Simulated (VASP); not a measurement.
# MgSe (Fm-3m) in VASP: notebook, part 2 of 2

VASP 6.6.1. The steps go on from the part before.

## 4. Single point, r2SCAN

POSCAR

```
MgSe
1.0
    0.0000000000      2.7362693762      2.7362693762
    2.7362693762      0.0000000000      2.7362693762
    2.7362693762      2.7362693762      0.0000000000
Mg Se
1 1
Direct
    0.0000000000      0.0000000000      0.0000000000
    0.5000000000      0.5000000000      0.5000000000
```

INCAR.step1

```
SYSTEM = MgSe
PREC = Accurate
ENCUT = 660
ISMEAR = 0
SIGMA = 0.01
LREAL = .False.
LASPH = .True.
NELM = 120
NBANDS = 11
GGA = PE
ALGO = Normal
EDIFF = 1E-5
LWAVE = .True.
LCHARG = .False.
GGA_COMPAT = .False.
```

INCAR.step2

```
SYSTEM = MgSe
PREC = Accurate
ENCUT = 660
EDIFF = 1E-6
ISMEAR = 0
SIGMA = 0.01
LREAL = .False.
LASPH = .True.
NELM = 120
ALGO = Normal
ISIF = 2
LWAVE = .False.
LCHARG = .False.
METAGGA = R2SCAN
LMIXTAU = .True.
NBANDS = 11
ISTART = 1
GGA_COMPAT = .False.
```

KPOINTS

```
regular mesh
0
Gamma
  4 4 4
  0 0 0
```

Potentials or basis: VASP PAW PBE potentials, release 64 (Mg, Se).

Command:

```
$ cat potpaw_PBE.64/Mg/POTCAR potpaw_PBE.64/Se/POTCAR > POTCAR
$ cp INCAR.step1 INCAR
$ mpirun -np 1 vasp_std > vasp.out
$ cp INCAR.step2 INCAR
$ mpirun -np 1 vasp_std > vasp.out
```

OUTCAR:

```text
SYSTEM = MgSe
   PREC = Accurate
   ENCUT = 660
   EDIFF = 1E-6
   ISMEAR = 0
   LREAL = .False.
   LASPH = .True.
   NELM = 120
   ISIF = 2
   METAGGA = R2SCAN
   ISTART = 1

 ion  position               nearest neighbor table
   1  0.000  0.000  0.000-   2 2.74   2 2.74   2 2.74   2 2.74   2 2.74   2 2.74
   2  0.500  0.500  0.500-   1 2.74   1 2.74   1 2.74   1 2.74   1 2.74   1 2.74

  LATTYP: Found a face centered cubic cell.
 ALAT       =     5.4725387524

  Lattice vectors:

 A1 = (   0.0000000000,   2.7362693762,   2.7362693762)
 A2 = (   2.7362693762,   0.0000000000,   2.7362693762)
 A3 = (   2.7362693762,   2.7362693762,   0.0000000000)

Analysis of symmetry for initial positions (statically):
=====================================================================
 Subroutine PRICEL returns:
 Original cell was already a primitive cell.

 Routine SETGRP: Setting up the symmetry group for a
 face centered cubic supercell.

 Subroutine GETGRP returns: Found 48 space group operations
 (whereof 48 operations were pure point group operations)
 out of a pool of 48 trial point group operations.

The static configuration has the point symmetry O_h .

Analysis of symmetry for dynamics (positions and initial velocities):
=====================================================================
 Subroutine PRICEL returns:
 Original cell was already a primitive cell.

 Routine SETGRP: Setting up the symmetry group for a
 face centered cubic supercell.

 Subroutine GETGRP returns: Found 48 space group operations
 (whereof 48 operations were pure point group operations)
 out of a pool of 48 trial point group operations.

The dynamic configuration has the point symmetry O_h .

 Subroutine INISYM returns: Found 48 space group operations
 (whereof 48 operations are pure point group operations),
 and found     1 'primitive' translations

----------------------------------------------------------------------------------------

[... 102 lines left out ...]
   AEXX    =    0.0000 exact exchange contribution
   IVDW    =     0    specifies the selected vdW correction
   LEPSILON=     F    determine dielectric tensor
   LRPA    =     F    only Hartree local field effects (RPA)
 non-spin polarized calculation
 Gauss-broadening in eV      SIGMA  =   0.01
  energy-cutoff  :      660.00
  volume of cell :       40.97
 maximum number of plane-waves:      1604
   NGX = 17   NGY = 17   NGZ = 17

 number of electron       8.0000000 magnetization

 Free energy of the ion-electron system (eV)
  ---------------------------------------------------
  ext. energy  EPLUGINS =         0.00000000
  ---------------------------------------------------
  free energy    TOTEN  =       -21.32608292 eV

  energy without entropy =      -21.32608292  energy(sigma->0) =      -21.32608292

 E-fermi :   2.9457     XC(G=0):  -9.7939

 val. band max:        2.8948448115   @ k =   0.0000   0.0000   0.0000
 cond. band min:       5.3132041151   @ k =   0.5000   0.5000   0.0000
 fundamental gap:      2.4183593036
 Fermi energy:         2.9456696374

 k-point     1 :       0.0000    0.0000    0.0000
  band No.  band energies     occupation
      1     -10.4209      2.00000
      2       2.8948      2.00000
      3       2.8948      2.00000
      4       2.8948      2.00000
      5       6.2956      0.00000
      6      10.9102      0.00000
      7      10.9102      0.00000
      8      10.9102      0.00000
      9      13.4271      0.00000
     10      13.4271      0.00000
     11      14.8349      0.00000
[... 85 lines left out ...]
 k-point     8 :      -0.2500    0.5000    0.2500
  band No.  band energies     occupation
      1      -8.9222      2.00000
      2      -0.4131      2.00000
      3      -0.4131      2.00000
      4       0.4085      2.00000
      5       7.9972      0.00000
      6      10.5635      0.00000
      7      11.1222      0.00000
      8      11.1222      0.00000
      9      17.0305      0.00000
     10      17.0305      0.00000
     11      18.4923      0.00000

------------------------ aborting loop because EDIFF is reached ----------------------------------------

  FORCE on cell =-STRESS in cart. coord.  units (eV):
  Direction    XX          YY          ZZ          XY          YZ          ZX
  --------------------------------------------------------------------------------------
  -------------------------------------------------------------------------------------
  Total        0.0327315      0.0327315      0.0327315     -0.0000000     -0.0000000      0.0000000
  in kB        1.2798804      1.2798804      1.2798804     -0.0000000     -0.0000000      0.0000000
  external PRESSURE =       1.2798804 kB  Pullay stress =       0.0000000 kB

 VOLUME and BASIS-vectors are now :
 -----------------------------------------------------------------------------
  energy-cutoff  :      660.00
  volume of cell :       40.97
      direct lattice vectors                 reciprocal lattice vectors
     0.000000000  2.736269376  2.736269376    -0.182730547  0.182730547  0.182730547
     2.736269376  0.000000000  2.736269376     0.182730547 -0.182730547  0.182730547
     2.736269376  2.736269376  0.000000000     0.182730547  0.182730547 -0.182730547

 POSITION                                       TOTAL-FORCE (eV/Angst)
 -----------------------------------------------------------------------------------
      0.00000      0.00000      0.00000         0.000000     -0.000000      0.000000
      2.73627      2.73627      2.73627        -0.000000      0.000000     -0.000000
 -----------------------------------------------------------------------------------
    total drift:                               -0.000000     -0.000000      0.000000

  FREE ENERGIE OF THE ION-ELECTRON SYSTEM (eV)
  ---------------------------------------------------
  free  energy   TOTEN  =       -21.3260829221 eV

  energy  without entropy=      -21.3260829221  energy(sigma->0) =      -21.32608292
```

OUTCAR.step1:

```text
SYSTEM = MgSe
   PREC = Accurate
   ENCUT = 660
   ISMEAR = 0
   LREAL = .False.
   LASPH = .True.
[... 314 lines left out ...]
      0.00000      0.00000      0.00000        -0.000000     -0.000000      0.000000
      2.73627      2.73627      2.73627         0.000000      0.000000      0.000000
 -----------------------------------------------------------------------------------
    total drift:                               -0.000000     -0.000000      0.000000

  FREE ENERGIE OF THE ION-ELECTRON SYSTEM (eV)
  ---------------------------------------------------
  free  energy   TOTEN  =        -7.4187055217 eV

  energy  without entropy=       -7.4187055217  energy(sigma->0) =       -7.41870552
```

OSZICAR.step1:

```text
N       E                     dE             d eps       ncg     rms          rms(c)
DAV:   1     0.244773379178E+02    0.24477E+02   -0.38711E+03   176   0.704E+02
DAV:   2    -0.601389240229E+01   -0.30491E+02   -0.29642E+02   197   0.102E+02
DAV:   3    -0.773461625525E+01   -0.17207E+01   -0.17175E+01   226   0.252E+01
DAV:   4    -0.774460816649E+01   -0.99919E-02   -0.99911E-02   196   0.216E+00
DAV:   5    -0.774466891641E+01   -0.60750E-04   -0.60749E-04   220   0.168E-01    0.298E+00
DAV:   6    -0.746578271140E+01    0.27889E+00   -0.47802E-01   188   0.261E+00    0.189E+00
DAV:   7    -0.741888674291E+01    0.46896E-01   -0.22765E-01   200   0.193E+00    0.949E-01
DAV:   8    -0.741878166894E+01    0.10507E-03   -0.10380E-02   197   0.555E-01    0.252E-01
DAV:   9    -0.741869314047E+01    0.88528E-04   -0.28950E-04   200   0.920E-02    0.120E-01
DAV:  10    -0.741870873808E+01   -0.15598E-04   -0.13424E-04   191   0.513E-02    0.240E-02
DAV:  11    -0.741870552172E+01    0.32164E-05   -0.17633E-05   170   0.172E-02
   1 F= -.74187055E+01 E0= -.74187055E+01  d E =-.119521E-14
```

Wall time 14 s (1 thread of Intel Xeon 6975P-C (Granite Rapids), shared host); peak memory 0.18 GiB.

Results:

```yaml
Free_energy: -21.3261 eV
Pressure: 0.1 GPa
Band_gap_on_the_k_mesh: 2.42 eV, indirect (least direct gap 3.40 eV)
```

Levels at points of the mesh, in eV from the valence-band top:
```
           k point  band 1  band 2  band 3  band 4  band 5  band 6  band 7  band 8
(0.00, 0.00, 0.00)  -13.32    0.00    0.00    0.00    3.40    8.02    8.02    8.02
(0.50, 0.00, 0.00)  -12.18   -4.92   -0.60   -0.60    4.50    6.68    6.68    9.55
(0.50, 0.50, 0.00)  -11.85   -4.26   -1.79   -1.79    2.42    4.55   12.73   13.16
```

Caveat: the k points lie up to 0.50 Å⁻¹ apart; the PAW data sets were made with another functional, which shifts forces and pressure a little. A k mesh can miss the band edges.

## 5. Summary

| level | potentials or basis | cutoff (eV) | gap on the mesh (eV) | pressure (GPa) |
| --- | --- | --- | --- | --- |
| LDA | VASP PAW LDA potentials, release 64 (Mg, Se) | 600 | 1.59 | -2.7 |
| PBEsol | VASP PAW PBE potentials, release 64 (Mg, Se) | 600 | 1.71 | -0.4 |
| r2SCAN | VASP PAW PBE potentials, release 64 (Mg, Se) | 660 | 2.42 | 0.1 |

Alike in all rows: task single point; no spin polarisation; cell as given; k mesh 4 × 4 × 4; smearing gaussian 0.01 eV.

Caveats: all runs use coarse meshes; the PAW data sets were made with another functional, which shifts forces and pressure a little (some runs).

Total energies depend on the potentials used, so only differences within one code and one set of settings carry meaning.
